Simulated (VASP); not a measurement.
# NbCd3 in VASP: a series of runs

The runs below take NbCd3 through single point, with PBE.

Program: VASP 6.6.1. These are calculated values, not measurements. Logs are shortened: lines on timing, memory, paths and dates and some standing lists are left out, and cuts for length are marked.

**1. The cell of the first run**

Symmetry: Pm-3m, No. 221, cubic system. Conventional cell: a = 4.215 Å, b = 4.215 Å, c = 4.215 Å, α = 90.00°, β = 90.00°, γ = 90.00°. Within 3.9 Å of Cd (site symmetry 4/mmm) lie 8 Cd at 2.98 Å and 4 Nb at 2.98 Å. Within 3.9 Å of Nb (site symmetry m-3m) lie 12 Cd at 2.98 Å.

**2. Single point, PBE**

Input file INCAR:

```
SYSTEM = NbCd3
PREC = Accurate
ENCUT = 520
EDIFF = 1E-6
ISMEAR = -1
SIGMA = 0.05
LREAL = .False.
LASPH = .True.
NELM = 100
ALGO = Normal
ISIF = 2
LWAVE = .False.
LCHARG = .False.
GGA = PE
NBANDS = 32
```

Input file KPOINTS:

```
regular mesh
0
Gamma
  6 6 6
  0 0 0
```

Input file POSCAR:

```
NbCd3
1.0
    4.2150000000      0.0000000000      0.0000000000
    0.0000000000      4.2150000000      0.0000000000
    0.0000000000      0.0000000000      4.2150000000
Cd Nb
3 1
Direct
    0.5000000000      0.5000000000      0.0000000000
    0.5000000000      0.0000000000      0.5000000000
    0.0000000000      0.5000000000      0.5000000000
    0.0000000000      0.0000000000      0.0000000000
```

Potentials or basis: VASP PAW PBE potentials, release 64 (Cd, Nb_sv).

On the command line:

```
cat potpaw_PBE.64/Cd/POTCAR potpaw_PBE.64/Nb_sv/POTCAR > POTCAR
mpirun -np 1 vasp_std > vasp.out
```

OUTCAR:

```text
SYSTEM = NbCd3
   PREC = Accurate
   ENCUT = 520
   EDIFF = 1E-6
   ISMEAR = -1
   LREAL = .False.
   LASPH = .True.
   NELM = 100
   ISIF = 2
   GGA = PE

 ion  position               nearest neighbor table
   1  0.500  0.500  0.000-   2 2.98   3 2.98   4 2.98   2 2.98   3 2.98   2 2.98   4 2.98   2 2.98
                             3 2.98   4 2.98   3 2.98   4 2.98
   2  0.500  0.000  0.500-   1 2.98   3 2.98   4 2.98   1 2.98   4 2.98   1 2.98   3 2.98   1 2.98
                             3 2.98   4 2.98   4 2.98   3 2.98
   3  0.000  0.500  0.500-   1 2.98   2 2.98   4 2.98   1 2.98   4 2.98   2 2.98   4 2.98   4 2.98
                             1 2.98   2 2.98   1 2.98   2 2.98
   4  0.000  0.000  0.000-   1 2.98   2 2.98   3 2.98   2 2.98   3 2.98   1 2.98   3 2.98   3 2.98
                             1 2.98   2 2.98   2 2.98   1 2.98

  LATTYP: Found a simple cubic cell.
 ALAT       =     4.2150000000

  Lattice vectors:

 A1 = (   4.2150000000,   0.0000000000,   0.0000000000)
 A2 = (   0.0000000000,   4.2150000000,   0.0000000000)
 A3 = (   0.0000000000,   0.0000000000,   4.2150000000)

Analysis of symmetry for initial positions (statically):
=====================================================================
 Subroutine PRICEL returns:
 Original cell was already a primitive cell.

 Routine SETGRP: Setting up the symmetry group for a
 simple cubic supercell.

 Subroutine GETGRP returns: Found 48 space group operations
 (whereof 48 operations were pure point group operations)
 out of a pool of 48 trial point group operations.

The static configuration has the point symmetry O_h .

Analysis of symmetry for dynamics (positions and initial velocities):
=====================================================================
 Subroutine PRICEL returns:
 Original cell was already a primitive cell.

 Routine SETGRP: Setting up the symmetry group for a
 simple cubic supercell.

 Subroutine GETGRP returns: Found 48 space group operations
 (whereof 48 operations were pure point group operations)
 out of a pool of 48 trial point group operations.

The dynamic configuration has the point symmetry O_h .

 Subroutine INISYM returns: Found 48 space group operations
 (whereof 48 operations are pure point group operations),
 and found     1 'primitive' translations

----------------------------------------------------------------------------------------

                                     Primitive cell

  volume of cell :      74.8846

  direct lattice vectors                    reciprocal lattice vectors
     4.215000000  0.000000000  0.000000000     0.237247924  0.000000000  0.000000000
     0.000000000  4.215000000  0.000000000     0.000000000  0.237247924  0.000000000
     0.000000000  0.000000000  4.215000000     0.000000000  0.000000000  0.237247924

  length of vectors
     4.215000000  4.215000000  4.215000000     0.237247924  0.237247924  0.237247924

  position of ions in fractional coordinates (direct lattice)
     0.500000000  0.500000000  0.000000000
     0.500000000  0.000000000  0.500000000
     0.000000000  0.500000000  0.500000000
     0.000000000  0.000000000  0.000000000

  ion indices of the primitive-cell ions
   primitive index   ion index
                 1           1
                 2           2
                 3           3
                 4           4

----------------------------------------------------------------------------------------

 KPOINTS: regular mesh

Automatic generation of k-mesh.
 Grid dimensions read from file:
 generate k-points for:    6    6    6

 Generating k-lattice:

  Cartesian coordinates                     Fractional coordinates (reciprocal lattice)
     0.039541321  0.000000000  0.000000000     0.166666667  0.000000000  0.000000000
     0.000000000  0.039541321  0.000000000     0.000000000  0.166666667  0.000000000
     0.000000000  0.000000000  0.039541321     0.000000000  0.000000000  0.166666667

  Length of vectors
     0.039541321  0.039541321  0.039541321

  Shift w.r.t. Gamma in fractional coordinates (k-lattice)
     0.000000000  0.000000000  0.000000000

 Subroutine IBZKPT returns following result:
 ===========================================

 Found     20 irreducible k-points:

 Following reciprocal coordinates:
            Coordinates               Weight
  0.000000  0.000000  0.000000      1.000000
  0.166667  0.000000  0.000000      6.000000
  0.333333  0.000000  0.000000      6.000000
  0.500000  0.000000  0.000000      3.000000
  0.166667  0.166667  0.000000     12.000000
  0.333333  0.166667  0.000000     24.000000
[... 12 lines left out ...]
  0.500000  0.500000  0.333333      6.000000
  0.500000  0.500000  0.500000      1.000000
   k-points           NKPTS =     20   k-points in BZ     NKDIM =     20   number of bands    NBANDS=     32
   number of dos      NEDOS =    301   number of ions     NIONS =      4
   total plane-waves  NPLWV =  32768
   dimension x,y,z NGX =    32 NGY =   32 NGZ =   32
   dimension x,y,z NGXF=    64 NGYF=   64 NGZF=   64
   ions per type =               3   1
   NGX,Y,Z   is equivalent  to a cutoff of  12.62, 12.62, 12.62 a.u.
   NGXF,Y,Z  is equivalent  to a cutoff of  25.24, 25.24, 25.24 a.u.
 SYSTEM =  NbCd3
   PREC   = accura    normal or accurate (medium, high low for compatibility)
   ISTART =      0    job   : 0-new  1-cont  2-samecut
   ICHARG =      2    charge: 1-file 2-atom 10-const
   ISPIN  =      1    spin polarized calculation?
   LNONCOLLINEAR =      F non collinear calculations
   LSORBIT =      F    spin-orbit coupling
   LASPH  =      T    aspherical Exc in radial PAW
   ENCUT  =  520.0 eV  38.22 Ry    6.18 a.u.   7.84  7.84  7.84*2*pi/ulx,y,z
   NELM   =    100;   NELMIN=  2; NELMDL= -5     # of ELM steps
   EDIFF  = 0.1E-05   stopping-criterion for ELM
   LREAL  =      F    real-space projection
   EDIFFG = 0.1E-04   stopping-criterion for IOM
   NSW    =      0    number of steps for IOM
   IBRION =     -1    ionic relax: 0-MD 1-quasi-New 2-CG
   NFREE  =      0    steps in history (QN), initial steepest desc. (CG)
   ISIF   =      2    stress and relaxation
   ISYM   =      2    0-nonsym 1-usesym 2-fastsym
   POTIM  = 0.5000    time-step for ionic-motion
   TEBEG  =    0.0;   TEEND  =   0.0 temperature during run
   PSTRESS=    0.0 pullay stress
   NELECT =      49.0000    total number of electrons
   NUPDOWN=      -1.0000    fix difference up-down
   EMIN   =  10.00;   EMAX   =-10.00  energy-range for DOS
   EFERMI =   0.00;   METHOD = LEGACY
   ISMEAR =    -1;   SIGMA  =   0.05  broadening in eV -4-tet -1-fermi 0-gaus
   EFERMI_NEDOS =   21; number of points for ismear=-14 and -15
   IALGO  =     38    algorithm
   IMIX   =      4    mixing-type and parameters
     AMIX     =   0.40;   BMIX     =  1.00
     AMIX_MAG =   1.60;   BMIX_MAG =  1.00
  volume/ion in A,a.u.               =      18.72       126.34
  Fermi-wavevector in a.u.,A,eV,Ry     =   1.421268  2.685807 27.483802  2.020002
  Thomas-Fermi vector in A             =   2.542096
   LORBIT       =      0    0 simple, 1 ext, 2 COOP (PROOUT), +10 PAW based schemes
   GGA     = PE    functional components
   LHFCALC =     F    Hartree Fock is set to
   AEXX    =    0.0000 exact exchange contribution
   IVDW    =     0    specifies the selected vdW correction
   LEPSILON=     F    determine dielectric tensor
   LRPA    =     F    only Hartree local field effects (RPA)
 non-spin polarized calculation
  energy-cutoff  :      520.00
  volume of cell :       74.88
 maximum number of plane-waves:      2040
 NGX is ok and might be reduce to    32
   NGX = 15   NGY = 15   NGZ = 15

 number of electron      49.0000040 magnetization

 Free energy of the ion-electron system (eV)
  ---------------------------------------------------
  ext. energy  EPLUGINS =         0.00000000
  ---------------------------------------------------
  free energy    TOTEN  =       -11.74608159 eV

  energy without entropy =      -11.72599389  energy(sigma->0) =      -11.73603774

 E-fermi :   5.2898     XC(G=0): -11.9538

 val. band max:        5.2223591011   @ k =   0.5000   0.3333   0.0000
 cond. band min:       5.2990543246   @ k =   0.3333   0.3333   0.0000
 fundamental gap:      0.0766952235
 Fermi energy:         5.2897656418

 k-point     1 :       0.0000    0.0000    0.0000
  band No.  band energies     occupation
      1     -49.6076      2.00000
      2     -25.6761      2.00000
      3     -25.6761      2.00000
      4     -25.6761      2.00000
      5      -4.4681      2.00000
      6      -4.2338      2.00000
[... 24 lines left out ...]
     31      11.2425      0.00000
     32      12.9249      0.00000

 k-point     2 :       0.1667    0.0000    0.0000
  band No.  band energies     occupation
      1     -49.6075      2.00000
      2     -25.6819      2.00000
      3     -25.6764      2.00000
      4     -25.6764      2.00000
      5      -4.3686      2.00000
      6      -4.1957      2.00000
[... 24 lines left out ...]
     31      12.5337      0.00000
     32      12.9904      0.00000

 k-point     3 :       0.3333    0.0000    0.0000
  band No.  band energies     occupation
      1     -49.6071      2.00000
      2     -25.6936      2.00000
      3     -25.6769      2.00000
      4     -25.6769      2.00000
      5      -4.1289      2.00000
      6      -4.1079      2.00000
[... 24 lines left out ...]
     31      11.9331      0.00000
     32      11.9331      0.00000

 k-point     4 :       0.5000    0.0000    0.0000
  band No.  band energies     occupation
      1     -49.6069      2.00000
      2     -25.6994      2.00000
      3     -25.6772      2.00000
      4     -25.6772      2.00000
      5      -4.0551      2.00000
      6      -3.9689      2.00000
[... 514 lines left out ...]
     31      10.5753      0.00000
     32      11.3018      0.00000

 k-point    19 :       0.5000    0.5000    0.3333
  band No.  band energies     occupation
      1     -49.6061      2.00000
      2     -25.6922      2.00000
      3     -25.6922      2.00000
      4     -25.6879      2.00000
      5      -4.0258      2.00000
      6      -4.0173      2.00000
[... 24 lines left out ...]
     31       9.8994      0.00000
     32       9.9278      0.00000

 k-point    20 :       0.5000    0.5000    0.5000
  band No.  band energies     occupation
      1     -49.6060      2.00000
      2     -25.6912      2.00000
      3     -25.6912      2.00000
      4     -25.6912      2.00000
      5      -4.1109      2.00000
      6      -4.0949      2.00000
[... 24 lines left out ...]
     31       9.6004      0.00000
     32       9.6004      0.00000

------------------------ aborting loop because EDIFF is reached ----------------------------------------

  FORCE on cell =-STRESS in cart. coord.  units (eV):
  Direction    XX          YY          ZZ          XY          YZ          ZX
  --------------------------------------------------------------------------------------
  -------------------------------------------------------------------------------------
  Total        3.6316456      3.6316456      3.6316456     -0.0000000      0.0000000      0.0000000
  in kB       77.7000515     77.7000515     77.7000515     -0.0000000      0.0000000      0.0000000
  external PRESSURE =      77.7000515 kB  Pullay stress =       0.0000000 kB

 VOLUME and BASIS-vectors are now :
 -----------------------------------------------------------------------------
  energy-cutoff  :      520.00
  volume of cell :       74.88
      direct lattice vectors                 reciprocal lattice vectors
     4.215000000  0.000000000  0.000000000     0.237247924  0.000000000  0.000000000
     0.000000000  4.215000000  0.000000000     0.000000000  0.237247924  0.000000000
     0.000000000  0.000000000  4.215000000     0.000000000  0.000000000  0.237247924

 POSITION                                       TOTAL-FORCE (eV/Angst)
 -----------------------------------------------------------------------------------
      2.10750      2.10750      0.00000         0.000000      0.000000      0.000000
      2.10750      0.00000      2.10750         0.000000      0.000000      0.000000
      0.00000      2.10750      2.10750         0.000000      0.000000      0.000000
      0.00000      0.00000      0.00000         0.000000      0.000000      0.000000
 -----------------------------------------------------------------------------------
    total drift:                                0.000000     -0.000000     -0.000000

  FREE ENERGIE OF THE ION-ELECTRON SYSTEM (eV)
  ---------------------------------------------------
  free  energy   TOTEN  =       -11.7460815880 eV

  energy  without entropy=      -11.7259938864  energy(sigma->0) =      -11.73603774
```

Wall time 22 s (1 thread of Intel Xeon Platinum 8488C (Sapphire Rapids), shared host); peak memory 0.19 GiB.

What came out:

```
Free energy : -11.7461 eV
Pressure    : 7.8 GPa
```

**3. Single point, PBE**

This run uses another cell than the first one, of 19.10 Å³/atom, 1.020 times its volume.

Input file INCAR:

```
ALGO = Fast ; EDIFF = 1E-7
ENCUT = 520 ; GGA = PE
ISIF = 2 ; ISMEAR = -1
LASPH = True ; LCHARG = True
LELF = True ; LREAL = False
LVHAR = True ; LWAVE = False
NBANDS = 32 ; NELM = 80
PREC = Accurate ; SIGMA = 0.05
```

Input file KPOINTS:

```
k-points
0
Gamma
  6 6 6
```

Input file POSCAR:

```
NbCd3
1.0
    4.2429147208      0.0000000000      0.0000000000
    0.0000000000      4.2429147208      0.0000000000
    0.0000000000      0.0000000000      4.2429147208
Cd Nb
3 1
Direct
    0.5000000000      0.5000000000      0.0000000000
    0.5000000000      0.0000000000      0.5000000000
    0.0000000000      0.5000000000      0.5000000000
    0.0000000000      0.0000000000      0.0000000000
```

Potentials or basis: VASP PAW PBE potentials, release 64 (Cd, Nb_sv).

On the command line:

```
cat potpaw_PBE.64/Cd/POTCAR potpaw_PBE.64/Nb_sv/POTCAR > POTCAR
mpirun -np 1 vasp_std > vasp.out
```

OUTCAR:

```text
EDIFF = 1E-7
   ENCUT = 520
   GGA = PE
   ISIF = 2
   ISMEAR = -1
   LASPH = True
   LREAL = False
   NELM = 80
   PREC = Accurate

 ion  position               nearest neighbor table
   1  0.500  0.500  0.000-   2 3.00   3 3.00   4 3.00   2 3.00   3 3.00   2 3.00   4 3.00   2 3.00
                             3 3.00   4 3.00   3 3.00   4 3.00
   2  0.500  0.000  0.500-   1 3.00   3 3.00   4 3.00   1 3.00   4 3.00   1 3.00   3 3.00   1 3.00
                             3 3.00   4 3.00   4 3.00   3 3.00
   3  0.000  0.500  0.500-   1 3.00   2 3.00   4 3.00   1 3.00   4 3.00   2 3.00   4 3.00   4 3.00
                             1 3.00   2 3.00   1 3.00   2 3.00
   4  0.000  0.000  0.000-   1 3.00   2 3.00   3 3.00   2 3.00   3 3.00   1 3.00   3 3.00   3 3.00
                             1 3.00   2 3.00   2 3.00   1 3.00

  LATTYP: Found a simple cubic cell.
 ALAT       =     4.2429147208

  Lattice vectors:

 A1 = (   4.2429147208,   0.0000000000,   0.0000000000)
 A2 = (   0.0000000000,   4.2429147208,   0.0000000000)
 A3 = (   0.0000000000,   0.0000000000,   4.2429147208)

Analysis of symmetry for initial positions (statically):
=====================================================================
 Subroutine PRICEL returns:
 Original cell was already a primitive cell.

 Routine SETGRP: Setting up the symmetry group for a
 simple cubic supercell.

 Subroutine GETGRP returns: Found 48 space group operations
 (whereof 48 operations were pure point group operations)
 out of a pool of 48 trial point group operations.

The static configuration has the point symmetry O_h .

Analysis of symmetry for dynamics (positions and initial velocities):
=====================================================================
 Subroutine PRICEL returns:
 Original cell was already a primitive cell.

 Routine SETGRP: Setting up the symmetry group for a
 simple cubic supercell.

 Subroutine GETGRP returns: Found 48 space group operations
[... 121 lines left out ...]
     AMIX     =   0.40;   BMIX     =  1.00
     AMIX_MAG =   1.60;   BMIX_MAG =  1.00
  volume/ion in A,a.u.               =      19.10       128.86
  Fermi-wavevector in a.u.,A,eV,Ry     =   1.411917  2.668137 27.123352  1.993510
  Thomas-Fermi vector in A             =   2.533719
   LORBIT       =      0    0 simple, 1 ext, 2 COOP (PROOUT), +10 PAW based schemes
   GGA     = PE    functional components
   LHFCALC =     F    Hartree Fock is set to
   AEXX    =    0.0000 exact exchange contribution
   IVDW    =     0    specifies the selected vdW correction
   LEPSILON=     F    determine dielectric tensor
   LRPA    =     F    only Hartree local field effects (RPA)
 non-spin polarized calculation
 RMM-DIIS sequential band-by-band and
  energy-cutoff  :      520.00
  volume of cell :       76.38
 maximum number of plane-waves:      2103
 NGX is ok and might be reduce to    32
   NGX = 15   NGY = 15   NGZ = 15

 number of electron      49.0000021 magnetization

 Free energy of the ion-electron system (eV)
  ---------------------------------------------------
  ext. energy  EPLUGINS =         0.00000000
  ---------------------------------------------------
  free energy    TOTEN  =       -11.80708083 eV

  energy without entropy =      -11.78650989  energy(sigma->0) =      -11.79679536

 E-fermi :   5.1078     XC(G=0): -11.8456

 val. band max:        5.0440912792   @ k =   0.5000   0.3333   0.0000
 cond. band min:       5.1181935032   @ k =   0.3333   0.3333   0.0000
 fundamental gap:      0.0741022240
 Fermi energy:         5.1078250116

 k-point     1 :       0.0000    0.0000    0.0000
  band No.  band energies     occupation
      1     -49.8262      2.00000
      2     -25.8875      2.00000
      3     -25.8875      2.00000
      4     -25.8875      2.00000
      5      -4.5509      2.00000
      6      -4.3307      2.00000
[... 689 lines left out ...]
     31       9.2916      0.00000
     32       9.2916      0.00000

------------------------ aborting loop because EDIFF is reached ----------------------------------------

  FORCE on cell =-STRESS in cart. coord.  units (eV):
  Direction    XX          YY          ZZ          XY          YZ          ZX
  --------------------------------------------------------------------------------------
  -------------------------------------------------------------------------------------
  Total        2.5170670      2.5170670      2.5170670      0.0000000      0.0000000      0.0000000
  in kB       52.7973891     52.7973891     52.7973891      0.0000000      0.0000000      0.0000000
  external PRESSURE =      52.7973891 kB  Pullay stress =       0.0000000 kB

 VOLUME and BASIS-vectors are now :
 -----------------------------------------------------------------------------
  energy-cutoff  :      520.00
  volume of cell :       76.38
      direct lattice vectors                 reciprocal lattice vectors
     4.242914721  0.000000000  0.000000000     0.235687037  0.000000000  0.000000000
     0.000000000  4.242914721  0.000000000     0.000000000  0.235687037  0.000000000
     0.000000000  0.000000000  4.242914721     0.000000000  0.000000000  0.235687037

 POSITION                                       TOTAL-FORCE (eV/Angst)
 -----------------------------------------------------------------------------------
      2.12146      2.12146      0.00000         0.000000      0.000000      0.000000
      2.12146      0.00000      2.12146         0.000000      0.000000      0.000000
      0.00000      2.12146      2.12146         0.000000      0.000000      0.000000
      0.00000      0.00000      0.00000         0.000000      0.000000      0.000000
 -----------------------------------------------------------------------------------
    total drift:                                0.000000     -0.000000     -0.000000

  FREE ENERGIE OF THE ION-ELECTRON SYSTEM (eV)
  ---------------------------------------------------
  free  energy   TOTEN  =       -11.8070808279 eV

  energy  without entropy=      -11.7865098947  energy(sigma->0) =      -11.79679536
```

It took 41 s on 1 thread of Intel Xeon Platinum 8488C (Sapphire Rapids), shared host; peak memory 0.19 GiB.

What came out:

| Item | Value |
| --- | --- |
| Free energy | -11.8071 eV |
| Pressure | 5.3 GPa |

(Continued in part 2 of 2.)
